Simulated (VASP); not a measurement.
# V2SiN2 (Cmmm) in VASP: relaxation of cell and atoms with PBE

Aim: the relaxation of cell and atoms of V2SiN2 with PBE.

Everything below comes from runs of VASP 6.6.1. Logs are shortened: lines on timing, memory, paths and dates and some standing lists are left out, and cuts for length are marked.

### 1 The cell of the first run

It takes space group Cmmm (No. 65, orthorhombic). Conventional cell: a = 5.772 Å, b = 9.321 Å, c = 2.284 Å, α = 90.00°, β = 90.00°, γ = 90.00°. Within 2.0 Å of V (site symmetry m2m) lie 1 N at 1.50 Å. Within 2.0 Å of Si (site symmetry mmm) lie 2 N at 1.53 Å. Within 2.0 Å of N (site symmetry m2m) lie 1 V at 1.50 Å and 1 Si at 1.53 Å.

The cell was generated, and may not be a known phase.

### 2 Relaxation of cell and atoms, PBE, collinear spin, antiferromagnetic start

Contents of INCAR:

```
SYSTEM = V2SiN2
PREC = Accurate ; ENCUT = 600
EDIFF = 1E-7 ; ISMEAR = 0
SIGMA = 0.1 ; LREAL = .FALSE.
LASPH = .TRUE. ; NELM = 150
ALGO = Normal ; ISIF = 3
LWAVE = .FALSE. ; LCHARG = .FALSE.
ISPIN = 2 ; MAGMOM = 2 -2 0 0 0
LORBIT = 11 ; LMAXMIX = 4
GGA = PE ; IBRION = 2
NSW = 90 ; EDIFFG = -0.04
```

Contents of KPOINTS:

```
Automatic mesh
0
G
  4 4 8
  0 0 0
```

Contents of POSCAR:

```
V2SiN2
1.0
    2.8858852100     -4.6606433100      0.0000000000
    2.8858852100      4.6606433100      0.0000000000
    0.0000000000      0.0000000000      2.2837224600
V Si N
2 1 2
Direct
    0.6743082000      0.3256918000      0.0000000000
    0.3256918000      0.6743082000      0.0000000000
    0.0000000000      0.0000000000      0.0000000000
    0.8356256800      0.1643743200      0.0000000000
    0.1643743200      0.8356256800      0.0000000000
```

Potentials or basis: VASP PAW PBE potentials, release 64 (V_sv, Si, N).

The run is started by

```
> cat potpaw_PBE.64/V_sv/POTCAR potpaw_PBE.64/Si/POTCAR potpaw_PBE.64/N/POTCAR > POTCAR
> mpirun -np 1 vasp_std > vasp.out
```

OUTCAR:

```text
SYSTEM = V2SiN2
   PREC = Accurate
   ENCUT = 600
   EDIFF = 1E-7
   ISMEAR = 0
   LREAL = .FALSE.
   LASPH = .TRUE.
   NELM = 150
   ISIF = 3
   ISPIN = 2
   LORBIT = 11
   GGA = PE
   IBRION = 2
   NSW = 90
   EDIFFG = -0.04

 ion  position               nearest neighbor table
   1  0.674  0.326  0.000-   4 1.50
   2  0.326  0.674  0.000-   5 1.50
   3  0.000  0.000  0.000-   4 1.53   5 1.53
   4  0.836  0.164  0.000-   1 1.50   3 1.53
   5  0.164  0.836  0.000-   2 1.50   3 1.53

  LATTYP: Found a base centered orthorhombic cell.
 ALAT       =     5.7717704200
 B/A-ratio  =     1.6149787572
 C/A-ratio  =     0.3956710496

  Lattice vectors:

 A1 = (   2.8858852100,  -4.6606433100,   0.0000000000)
 A2 = (   2.8858852100,   4.6606433100,   0.0000000000)
 A3 = (   0.0000000000,   0.0000000000,   2.2837224600)

Analysis of symmetry for initial positions (statically):
=====================================================================
 Subroutine PRICEL returns:
 Original cell was already a primitive cell.

 Routine SETGRP: Setting up the symmetry group for a
 base centered orthorhombic supercell.

 Subroutine GETGRP returns: Found  8 space group operations
 (whereof  8 operations were pure point group operations)
 out of a pool of  8 trial point group operations.

The static configuration has the point symmetry D_2h.

Analysis of symmetry for dynamics (positions and initial velocities):
=====================================================================
 Subroutine PRICEL returns:
 Original cell was already a primitive cell.

 Routine SETGRP: Setting up the symmetry group for a
 base centered orthorhombic supercell.

 Subroutine GETGRP returns: Found  8 space group operations
 (whereof  8 operations were pure point group operations)
 out of a pool of  8 trial point group operations.

The dynamic configuration has the point symmetry D_2h.

Analysis of structural, dynamic, and magnetic symmetry:
=====================================================================
 Subroutine PRICEL returns:
 Original cell was already a primitive cell.

 Routine SETGRP: Setting up the symmetry group for a
 base centered orthorhombic supercell.

 Subroutine GETGRP returns: Found  8 space group operations
 (whereof  8 operations were pure point group operations)
 out of a pool of  8 trial point group operations.

The overall configuration has the point symmetry D_2h.

 Subroutine INISYM returns: Found  8 space group operations
 (whereof  8 operations are pure point group operations),
 and found     1 'primitive' translations

----------------------------------------------------------------------------------------

                                     Primitive cell

  volume of cell :      61.4325

  direct lattice vectors                    reciprocal lattice vectors
     2.885885210 -4.660643310  0.000000000     0.173257065 -0.107281327  0.000000000
     2.885885210  4.660643310  0.000000000     0.173257065  0.107281327  0.000000000
     0.000000000  0.000000000  2.283722460     0.000000000  0.000000000  0.437881580

  length of vectors
     5.481781600  5.481781600  2.283722460     0.203782466  0.203782466  0.437881580

  position of ions in fractional coordinates (direct lattice)
     0.674308200  0.325691800  0.000000000
     0.325691800  0.674308200  0.000000000
     0.000000000  0.000000000  0.000000000
     0.835625680  0.164374320  0.000000000
     0.164374320  0.835625680  0.000000000

  ion indices of the primitive-cell ions
   primitive index   ion index
                 1           1
                 2           2
                 3           3
                 4           4
                 5           5

----------------------------------------------------------------------------------------

 KPOINTS: Automatic mesh

Automatic generation of k-mesh.
 Grid dimensions read from file:
 generate k-points for:    4    4    8

 Generating k-lattice:

  Cartesian coordinates                     Fractional coordinates (reciprocal lattice)
     0.043314266 -0.026820332  0.000000000     0.250000000  0.000000000  0.000000000
     0.043314266  0.026820332  0.000000000     0.000000000  0.250000000  0.000000000
     0.000000000  0.000000000  0.054735198     0.000000000  0.000000000  0.125000000

  Length of vectors
     0.050945617  0.050945617  0.054735198

  Shift w.r.t. Gamma in fractional coordinates (k-lattice)
     0.000000000  0.000000000  0.000000000

 Subroutine IBZKPT returns following result:
 ===========================================

 Found     35 irreducible k-points:

 Following reciprocal coordinates:
            Coordinates               Weight
  0.000000  0.000000  0.000000      1.000000
  0.250000 -0.000000  0.000000      4.000000
  0.500000 -0.000000  0.000000      2.000000
  0.250000  0.250000  0.000000      2.000000
  0.500000  0.250000  0.000000      4.000000
 -0.250000  0.250000  0.000000      2.000000
[... 16 lines left out ...]
  0.250000 -0.000000  0.375000      8.000000
  0.500000 -0.000000  0.375000      4.000000
 [... further k-points ...]
   k-points           NKPTS =     35   k-points in BZ     NKDIM =     35   number of bands    NBANDS=     24
   number of dos      NEDOS =    301   number of ions     NIONS =      5
   total plane-waves  NPLWV =  41472
   dimension x,y,z NGX =    48 NGY =   48 NGZ =   18
   dimension x,y,z NGXF=    96 NGYF=   96 NGZF=   36
   ions per type =               2   1   2
   NGX,Y,Z   is equivalent  to a cutoff of  14.56, 14.56, 13.10 a.u.
   NGXF,Y,Z  is equivalent  to a cutoff of  29.11, 29.11, 26.21 a.u.
 SYSTEM =  V2SiN2
   PREC   = accura    normal or accurate (medium, high low for compatibility)
   ISTART =      0    job   : 0-new  1-cont  2-samecut
   ICHARG =      2    charge: 1-file 2-atom 10-const
   ISPIN  =      2    spin polarized calculation?
   LNONCOLLINEAR =      F non collinear calculations
   LSORBIT =      F    spin-orbit coupling
   LASPH  =      T    aspherical Exc in radial PAW
   ENCUT  =  600.0 eV  44.10 Ry    6.64 a.u.  10.95 10.95  4.56*2*pi/ulx,y,z
   NELM   =    150;   NELMIN=  2; NELMDL= -5     # of ELM steps
   EDIFF  = 0.1E-06   stopping-criterion for ELM
   LREAL  =      F    real-space projection
   EDIFFG = -.4E-01   stopping-criterion for IOM
   NSW    =     90    number of steps for IOM
   IBRION =      2    ionic relax: 0-MD 1-quasi-New 2-CG
   NFREE  =      1    steps in history (QN), initial steepest desc. (CG)
   ISIF   =      3    stress and relaxation
   ISYM   =      2    0-nonsym 1-usesym 2-fastsym
   POTIM  = 0.5000    time-step for ionic-motion
   TEBEG  =    0.0;   TEEND  =   0.0 temperature during run
   PSTRESS=    0.0 pullay stress
   NELECT =      40.0000    total number of electrons
   NUPDOWN=      -1.0000    fix difference up-down
   EMIN   =  10.00;   EMAX   =-10.00  energy-range for DOS
   EFERMI =   0.00;   METHOD = LEGACY
   ISMEAR =     0;   SIGMA  =   0.10  broadening in eV -4-tet -1-fermi 0-gaus
   EFERMI_NEDOS =   21; number of points for ismear=-14 and -15
   IALGO  =     38    algorithm
   IMIX   =      4    mixing-type and parameters
     AMIX     =   0.40;   BMIX     =  1.00
     AMIX_MAG =   1.60;   BMIX_MAG =  1.00
  volume/ion in A,a.u.               =      12.29        82.91
  Fermi-wavevector in a.u.,A,eV,Ry     =   1.418934  2.681396 27.393598  2.013373
  Thomas-Fermi vector in A             =   2.540007
   LORBIT       =     11    0 simple, 1 ext, 2 COOP (PROOUT), +10 PAW based schemes
   GGA     = PE    functional components
   LHFCALC =     F    Hartree Fock is set to
   AEXX    =    0.0000 exact exchange contribution
   IVDW    =     0    specifies the selected vdW correction
   LEPSILON=     F    determine dielectric tensor
   LRPA    =     F    only Hartree local field effects (RPA)
 conjugate gradient relaxation of ions
 spin polarized calculation
 Gauss-broadening in eV      SIGMA  =   0.10
  energy-cutoff  :      600.00
  volume of cell :       61.43
 maximum number of plane-waves:      2072
 NGX is ok and might be reduce to    48

--------------------------------------- Ionic step        1  -------------------------------------------

 number of electron      39.9999996 magnetization      -0.0000000

 number of electron      39.9999996 magnetization       0.0000000

 Free energy of the ion-electron system (eV)
  ---------------------------------------------------
  ext. energy  EPLUGINS =         0.00000000
  ---------------------------------------------------
  free energy    TOTEN  =       -31.89399884 eV

  energy without entropy =      -31.87382864  energy(sigma->0) =      -31.88391374

------------------------ aborting loop because EDIFF is reached ----------------------------------------

  FORCE on cell =-STRESS in cart. coord.  units (eV):
  Direction    XX          YY          ZZ          XY          YZ          ZX
  --------------------------------------------------------------------------------------
  -------------------------------------------------------------------------------------
  Total       -4.3411059     55.8772726     21.2359149     -0.0000000      0.0000000      0.0000000
  in kB     -113.2172827   1457.2952319    553.8387268     -0.0000000      0.0000000      0.0000000
  external PRESSURE =     632.6388920 kB  Pullay stress =       0.0000000 kB
[... 2725 lines left out ...]
     23      12.0946      0.00000
     24      12.6356      0.00000

 [... further k-points ...]

[... ionic steps 4 to 31 ...]

--------------------------------------- Ionic step       32  -------------------------------------------

 number of electron      39.9999973 magnetization       0.0000000

 number of electron      39.9999973 magnetization      -0.0000000
[... 79 lines left out ...]
 number of electron      39.9999972 magnetization      -0.0000000

 number of electron      39.9999972 magnetization       0.0000000

 Free energy of the ion-electron system (eV)
  ---------------------------------------------------
  ext. energy  EPLUGINS =         0.00000000
  ---------------------------------------------------
  free energy    TOTEN  =       -40.79267729 eV

  energy without entropy =      -40.78032518  energy(sigma->0) =      -40.78650124

 E-fermi :   8.0970     XC(G=0): -11.6207

 val. band max:        8.0812164668   @ k =   0.5000   0.2500   0.3750
 cond. band min:       8.1400136289   @ k =   0.0000   0.0000   0.3750
 fundamental gap:      0.0587971621
 Fermi energy:         8.0970499859
[... 1334 lines left out ...]
  FREE ENERGIE OF THE ION-ELECTRON SYSTEM (eV)
  ---------------------------------------------------
  free  energy   TOTEN  =       -40.7926772939 eV

  energy  without entropy=      -40.7803251837  energy(sigma->0) =      -40.78650124

 reached required accuracy - stopping structural energy minimisation

 total charge

# of ion       s       p       d       tot
------------------------------------------
    1        2.287   6.255   3.186  11.727
    2        2.287   6.255   3.186  11.727
    3        0.722   0.816   0.000   1.538
    4        1.284   2.486   0.000   3.770
    5        1.284   2.486   0.000   3.770
--------------------------------------------------
tot          7.864  18.298   6.371  32.532

 magnetization (x)

# of ion       s       p       d       tot
------------------------------------------
    1        0.000   0.000  -0.000  -0.000
    2       -0.000  -0.000   0.000   0.000
    3        0.000   0.000   0.000   0.000
    4       -0.000  -0.000   0.000  -0.000
    5        0.000   0.000   0.000   0.000
--------------------------------------------------
tot          0.000   0.000   0.000   0.000
```

Run time: 82 min. Hardware: 1 thread of AMD EPYC 7R13 (Zen 3), shared host; peak memory 0.27 GiB.

What came out:

```
Free energy                                           : -40.7927 eV
Relaxed volume                                        : 12.15 Å³/atom
Relaxed cell                                          : a = 5.880 Å, b = 5.880 Å, c = 2.804 Å, α = 90.00°, β = 90.00°, γ = 141.20°
Space group after relaxing (to 0.1 Å)                 : Cmmm (No. 65)
Pressure after relaxing                               : 0.0 GPa
Largest force after relaxing                          : 0.018 eV/Å
Band gap on the k mesh                                : zero (filled and empty bands overlap)
Net moment                                            : 0.00 μB per cell
Valence electrons inside the program's atomic spheres : V 11.73; Si 1.54; N 3.77
```

Forces on the atoms (eV/Å):
```
V    0.000  0.018  0.000
V    0.000 -0.018  0.000
Si   0.000  0.000  0.000
N    0.000  0.003  0.000
N    0.000 -0.003  0.000
```

Final structure:
```
V Si N
1.0
     1.95297   -5.54630    0.00000
     1.95297    5.54630    0.00000
     0.00000    0.00000    2.80352
V Si N
2 1 2
Direct
  0.67027 0.32973 0.00000
  0.32973 0.67027 0.00000
  0.00000 0.00000 0.00000
  0.83638 0.16362 0.00000
  0.16362 0.83638 0.00000
```

Caveat: the moments typed at the start vanished in this run; a cell axis changed by over 15 % at a fixed basis, so the end point is rough.

The gap in the log of VASP goes by the Fermi energy; the results here count the filled bands.